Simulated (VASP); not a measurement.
# GaAs in VASP: notebook

Runs on GaAs. Level: PBE+D3(BJ). Tasks: single point.

All numbers are computed with VASP 6.6.1; they aren't measurements. Logs are shortened: lines on timing, memory, paths and dates and some standing lists are left out, and cuts for length are marked.

## (1) The cell of the first run

The cell holds a slab with vacuum, 2 atoms: a = 4.161 Å, b = 4.161 Å, c = 28.000 Å, α = 90.00°, β = 90.00°, γ = 120.00°.

## (2) Single point, PBE+D3(BJ)

Contents of INCAR:

```
PREC = Accurate
ENCUT = 400
EDIFF = 1E-6
ISMEAR = 0
SIGMA = 0.02
LREAL = F
LASPH = T
NELM = 120
ALGO = Normal
ISIF = 2
LWAVE = F
LCHARG = F
LDIPOL = T
IDIPOL = 3
DIPOL = 0.5 0.5 0.500
GGA = PE
IVDW = 12
NBANDS = 16
GGA_COMPAT = F
NELMDL = -8
```

Contents of KPOINTS:

```
regular mesh
0
Gamma
  9 9 1
```

Contents of POSCAR:

```
GaAs
1.0
    4.1610000000      0.0000000000      0.0000000000
   -2.0805000000      3.6035317051      0.0000000000
    0.0000000000      0.0000000000     28.0000000000
Ga As
1 1
Direct
    0.3333333333      0.6666666667      0.5101964286
    0.6666666667      0.3333333333      0.4898035714
```

Potentials or basis: VASP PAW PBE potentials, release 64 (Ga_d, As).

The run is started by

```sh
> cat potpaw_PBE.64/Ga_d/POTCAR potpaw_PBE.64/As/POTCAR > POTCAR
> mpirun -np 1 vasp_std > vasp.out
```

OUTCAR:

```text
PREC = Accurate
   ENCUT = 400
   EDIFF = 1E-6
   ISMEAR = 0
   LREAL = F
   LASPH = T
   NELM = 120
   ISIF = 2
   GGA = PE
   IVDW = 12
   NELMDL = -8
 IVDW          = 12

 ion  position               nearest neighbor table
   1  0.333  0.667  0.510-   2 2.47   2 2.47   2 2.47
   2  0.667  0.333  0.490-   1 2.47   1 2.47   1 2.47

  LATTYP: Found a hexagonal cell.
 ALAT       =     4.1610000000
 C/A-ratio  =     6.7291516462

  Lattice vectors:

 A1 = (   4.1610000000,   0.0000000000,   0.0000000000)
 A2 = (  -2.0805000000,   3.6035317051,   0.0000000000)
 A3 = (   0.0000000000,   0.0000000000,  28.0000000000)

Analysis of symmetry for initial positions (statically):
=====================================================================
 Subroutine PRICEL returns:
 Original cell was already a primitive cell.

 Routine SETGRP: Setting up the symmetry group for a
 hexagonal supercell.

 Subroutine GETGRP returns: Found  6 space group operations
 (whereof  6 operations were pure point group operations)
 out of a pool of 24 trial point group operations.

The static configuration has the point symmetry C_3v.

Analysis of symmetry for dynamics (positions and initial velocities):
=====================================================================
 Subroutine PRICEL returns:
 Original cell was already a primitive cell.

 Routine SETGRP: Setting up the symmetry group for a
 hexagonal supercell.

 Subroutine GETGRP returns: Found  6 space group operations
 (whereof  6 operations were pure point group operations)
 out of a pool of 24 trial point group operations.

The dynamic configuration has the point symmetry C_3v.

 Subroutine INISYM returns: Found  6 space group operations
 (whereof  6 operations are pure point group operations),
 and found     1 'primitive' translations

----------------------------------------------------------------------------------------

                                     Primitive cell

  volume of cell :     419.8403

  direct lattice vectors                    reciprocal lattice vectors
     4.161000000  0.000000000  0.000000000     0.240326845  0.138752768  0.000000000
    -2.080500000  3.603531705  0.000000000     0.000000000  0.277505537  0.000000000
     0.000000000  0.000000000 28.000000000     0.000000000  0.000000000  0.035714286

  length of vectors
     4.161000000  4.161000000 28.000000000     0.277505537  0.277505537  0.035714286

  position of ions in fractional coordinates (direct lattice)
     0.333333333  0.666666667  0.510196429
     0.666666667  0.333333333  0.489803571

  ion indices of the primitive-cell ions
   primitive index   ion index
                 1           1
                 2           2

----------------------------------------------------------------------------------------

 KPOINTS: regular mesh

Automatic generation of k-mesh.
 Grid dimensions read from file:
 generate k-points for:    9    9    1

 Generating k-lattice:

  Cartesian coordinates                     Fractional coordinates (reciprocal lattice)
     0.026702983  0.015416974  0.000000000     0.111111111  0.000000000  0.000000000
     0.000000000  0.030833949  0.000000000     0.000000000  0.111111111  0.000000000
     0.000000000  0.000000000  0.035714286     0.000000000  0.000000000  1.000000000

  Length of vectors
     0.030833949  0.030833949  0.035714286

  Shift w.r.t. Gamma in fractional coordinates (k-lattice)
     0.000000000  0.000000000  0.000000000

 Subroutine IBZKPT returns following result:
 ===========================================

 Found     12 irreducible k-points:

 Following reciprocal coordinates:
            Coordinates               Weight
  0.000000  0.000000  0.000000      1.000000
  0.111111  0.000000  0.000000      6.000000
  0.222222 -0.000000  0.000000      6.000000
  0.333333 -0.000000  0.000000      6.000000
  0.444444 -0.000000  0.000000      6.000000
  0.111111  0.111111  0.000000      6.000000
  0.222222  0.111111  0.000000     12.000000
  0.333333  0.111111  0.000000     12.000000
  0.444444  0.111111  0.000000      6.000000
  0.222222  0.222222  0.000000      6.000000
  0.333333  0.222222  0.000000     12.000000
  0.333333  0.333333  0.000000      2.000000
   k-points           NKPTS =     12   k-points in BZ     NKDIM =     12   number of bands    NBANDS=     16
   number of dos      NEDOS =    301   number of ions     NIONS =      2
   total plane-waves  NPLWV = 150528
   dimension x,y,z NGX =    28 NGY =   28 NGZ =  192
   dimension x,y,z NGXF=    56 NGYF=   56 NGZF=  384
   ions per type =               1   1
   NGX,Y,Z   is equivalent  to a cutoff of  11.19, 11.19, 11.40 a.u.
   NGXF,Y,Z  is equivalent  to a cutoff of  22.37, 22.37, 22.80 a.u.
 SYSTEM =  unknown system
   PREC   = accura    normal or accurate (medium, high low for compatibility)
   ISTART =      0    job   : 0-new  1-cont  2-samecut
   ICHARG =      2    charge: 1-file 2-atom 10-const
   ISPIN  =      1    spin polarized calculation?
   LNONCOLLINEAR =      F non collinear calculations
   LSORBIT =      F    spin-orbit coupling
   LASPH  =      T    aspherical Exc in radial PAW
   ENCUT  =  400.0 eV  29.40 Ry    5.42 a.u.   6.79  6.79 45.66*2*pi/ulx,y,z
   NELM   =    120;   NELMIN=  2; NELMDL= -8     # of ELM steps
   EDIFF  = 0.1E-05   stopping-criterion for ELM
   LREAL  =      F    real-space projection
   EDIFFG = 0.1E-04   stopping-criterion for IOM
   NSW    =      0    number of steps for IOM
   IBRION =     -1    ionic relax: 0-MD 1-quasi-New 2-CG
   NFREE  =      0    steps in history (QN), initial steepest desc. (CG)
   ISIF   =      2    stress and relaxation
   ISYM   =      2    0-nonsym 1-usesym 2-fastsym
   POTIM  = 0.5000    time-step for ionic-motion
   TEBEG  =    0.0;   TEEND  =   0.0 temperature during run
   PSTRESS=    0.0 pullay stress
   NELECT =      18.0000    total number of electrons
   NUPDOWN=      -1.0000    fix difference up-down
   EMIN   =  10.00;   EMAX   =-10.00  energy-range for DOS
   EFERMI =   0.00;   METHOD = LEGACY
   ISMEAR =     0;   SIGMA  =   0.02  broadening in eV -4-tet -1-fermi 0-gaus
   EFERMI_NEDOS =   21; number of points for ismear=-14 and -15
   IALGO  =     38    algorithm
   IMIX   =      4    mixing-type and parameters
     AMIX     =   0.40;   BMIX     =  1.00
     AMIX_MAG =   1.60;   BMIX_MAG =  1.00
  volume/ion in A,a.u.               =     209.92      1416.61
  Fermi-wavevector in a.u.,A,eV,Ry     =   0.572978  1.082771  4.466838  0.328303
  Thomas-Fermi vector in A             =   1.614071
   LORBIT       =      0    0 simple, 1 ext, 2 COOP (PROOUT), +10 PAW based schemes
   GGA     = PE    functional components
   LHFCALC =     F    Hartree Fock is set to
   AEXX    =    0.0000 exact exchange contribution
   IVDW    =    12    specifies the selected vdW correction
   LEPSILON=     F    determine dielectric tensor
   LRPA    =     F    only Hartree local field effects (RPA)
 non-spin polarized calculation
 Gauss-broadening in eV      SIGMA  =   0.02
  energy-cutoff  :      400.00
  volume of cell :      419.84
 maximum number of plane-waves:      7664
 NGX is ok and might be reduce to    28
   NGX = 13   NGY = 13   NGZ = 91

 dipolmoment           0.000000      0.000000      0.000003 electrons x Angstroem

 number of electron      18.0000004 magnetization

 dipolmoment           0.000000      0.000000     -0.058398 electrons x Angstroem

 Free energy of the ion-electron system (eV)
  ---------------------------------------------------
  ext. energy  EPLUGINS =         0.00000000
  ---------------------------------------------------
  free energy    TOTEN  =        -7.42042707 eV

  energy without entropy =       -7.42042707  energy(sigma->0) =       -7.42042707

 E-fermi :  -4.1476     XC(G=0):  -1.5513

 val. band max:       -4.2482841777   @ k =   0.3333   0.3333   0.0000
 cond. band min:      -3.6760418388   @ k =   0.0000   0.0000   0.0000
 fundamental gap:      0.5722423389
 Fermi energy:        -4.1476149287

 k-point     1 :       0.0000    0.0000    0.0000
  band No.  band energies     occupation
      1     -18.7668      2.00000
      2     -18.6802      2.00000
      3     -18.6802      2.00000
      4     -18.6189      2.00000
      5     -18.6189      2.00000
      6     -15.1013      2.00000
[... 8 lines left out ...]
     15       0.9081      0.00000
     16       1.2325      0.00000

 k-point     2 :       0.1111    0.0000    0.0000
  band No.  band energies     occupation
      1     -18.7634      2.00000
      2     -18.6829      2.00000
      3     -18.6800      2.00000
      4     -18.6210      2.00000
      5     -18.6160      2.00000
      6     -14.9990      2.00000
[... 8 lines left out ...]
     15       1.0522      0.00000
     16       1.3032      0.00000

 k-point     3 :       0.2222   -0.0000    0.0000
  band No.  band energies     occupation
      1     -18.7549      2.00000
      2     -18.6899      2.00000
      3     -18.6798      2.00000
      4     -18.6260      2.00000
      5     -18.6085      2.00000
      6     -14.7084      2.00000
[... 8 lines left out ...]
     15       1.6065      0.00000
     16       1.9680      0.00000

 k-point     4 :       0.3333   -0.0000    0.0000
  band No.  band energies     occupation
      1     -18.7456      2.00000
      2     -18.6982      2.00000
      3     -18.6797      2.00000
      4     -18.6314      2.00000
      5     -18.5997      2.00000
      6     -14.2954      2.00000
[... 8 lines left out ...]
     15       2.6841      0.00000
     16       2.7971      0.00000

 k-point     5 :       0.4444   -0.0000    0.0000
  band No.  band energies     occupation
      1     -18.7395      2.00000
      2     -18.7038      2.00000
      3     -18.6798      2.00000
      4     -18.6348      2.00000
      5     -18.5938      2.00000
      6     -13.9414      2.00000
[... 8 lines left out ...]
     15       3.2435      0.00000
     16       3.5471      0.00000

 k-point     6 :       0.1111    0.1111    0.0000
  band No.  band energies     occupation
      1     -18.7574      2.00000
      2     -18.6877      2.00000
      3     -18.6799      2.00000
      4     -18.6243      2.00000
      5     -18.6110      2.00000
      6     -14.8021      2.00000
[... 8 lines left out ...]
     15       1.3873      0.00000
     16       1.8840      0.00000

 k-point     7 :       0.2222    0.1111    0.0000
  band No.  band energies     occupation
      1     -18.7480      2.00000
      2     -18.6954      2.00000
      3     -18.6801      2.00000
      4     -18.6292      2.00000
      5     -18.6033      2.00000
      6     -14.4450      2.00000
[... 8 lines left out ...]
     15       1.9101      0.00000
     16       2.4842      0.00000

 k-point     8 :       0.3333    0.1111    0.0000
  band No.  band energies     occupation
      1     -18.7394      2.00000
      2     -18.7028      2.00000
      3     -18.6805      2.00000
      4     -18.6333      2.00000
      5     -18.5965      2.00000
      6     -14.0402      2.00000
[... 8 lines left out ...]
     15       2.8478      0.00000
     16       3.0833      0.00000

 k-point     9 :       0.4444    0.1111    0.0000
  band No.  band energies     occupation
      1     -18.7357      2.00000
      2     -18.7061      2.00000
      3     -18.6807      2.00000
      4     -18.6349      2.00000
      5     -18.5938      2.00000
      6     -13.8392      2.00000
[... 8 lines left out ...]
     15       3.6049      0.00000
     16       3.6811      0.00000

 k-point    10 :       0.2222    0.2222    0.0000
  band No.  band energies     occupation
      1     -18.7385      2.00000
      2     -18.7026      2.00000
      3     -18.6812      2.00000
      4     -18.6321      2.00000
      5     -18.5984      2.00000
      6     -14.0807      2.00000
[... 8 lines left out ...]
     15       2.4515      0.00000
     16       2.7214      0.00000

 k-point    11 :       0.3333    0.2222    0.0000
  band No.  band energies     occupation
      1     -18.7298      2.00000
      2     -18.7094      2.00000
      3     -18.6820      2.00000
      4     -18.6339      2.00000
      5     -18.5955      2.00000
      6     -13.7812      2.00000
[... 8 lines left out ...]
     15       3.3871      0.00000
     16       3.5535      0.00000

 k-point    12 :       0.3333    0.3333    0.0000
  band No.  band energies     occupation
      1     -18.7210      2.00000
      2     -18.7168      2.00000
      3     -18.6827      2.00000
      4     -18.6341      2.00000
      5     -18.5956      2.00000
      6     -13.6670      2.00000
[... 8 lines left out ...]
     15       3.2861      0.00000
     16       3.5362      0.00000

------------------------ aborting loop because EDIFF is reached ----------------------------------------

 vacuum level on the upper side and lower side of the slab       (xc-potential included)        -0.353         0.338

 Edisp (eV)   -0.24586

 E8    (eV) :    -0.1169

  FORCE on cell =-STRESS in cart. coord.  units (eV):
  Direction    XX          YY          ZZ          XY          YZ          ZX
  --------------------------------------------------------------------------------------
  -------------------------------------------------------------------------------------
  Total      -1.91715    -1.91715    -0.11081     0.00000     0.00000    -0.00000
  in kB      -7.31617    -7.31617    -0.42287     0.00000     0.00000    -0.00000
  external pressure =       -5.02 kB  Pullay stress =        0.00 kB

 VOLUME and BASIS-vectors are now :
 -----------------------------------------------------------------------------
  energy-cutoff  :      400.00
  volume of cell :      419.84
      direct lattice vectors                 reciprocal lattice vectors
     4.161000000  0.000000000  0.000000000     0.240326845  0.138752768  0.000000000
    -2.080500000  3.603531705  0.000000000     0.000000000  0.277505537  0.000000000
     0.000000000  0.000000000 28.000000000     0.000000000  0.000000000  0.035714286

 POSITION                                       TOTAL-FORCE (eV/Angst)
 -----------------------------------------------------------------------------------
     -0.00000      2.40235     14.28550        -0.000000      0.000000     -0.090208
      2.08050      1.20118     13.71450         0.000000     -0.000000      0.090208
 -----------------------------------------------------------------------------------
    total drift:                               -0.000006      0.000004      0.000432

  FREE ENERGIE OF THE ION-ELECTRON SYSTEM (eV)
  ---------------------------------------------------
  free  energy   TOTEN  =        -7.6662825293 eV

  energy  without entropy=       -7.6662825293  energy(sigma->0) =       -7.66628253

 vacuum level on the upper side and lower side of the slab         0.569         1.277
```

Wall time 86 s (1 thread of Intel Xeon 8481C, shared host); peak memory 0.41 GiB.

Results:

* Free energy: -7.6663 eV
* Largest force: 0.090 eV/Å
* Band gap on the k mesh: 0.57 eV (least direct gap 0.85 eV)
* Dispersion energy per atom: -0.123 eV

Forces in eV/Å, atoms in the order of the input:
```
Ga   0.000  0.000 -0.090
As   0.000  0.000  0.090
```

Caveat: semilocal functionals underestimate gaps, and a narrow one can read as zero.

(Continued in part 2 of 2.)

The gap in the log of VASP goes by the Fermi energy; the results here count the filled bands.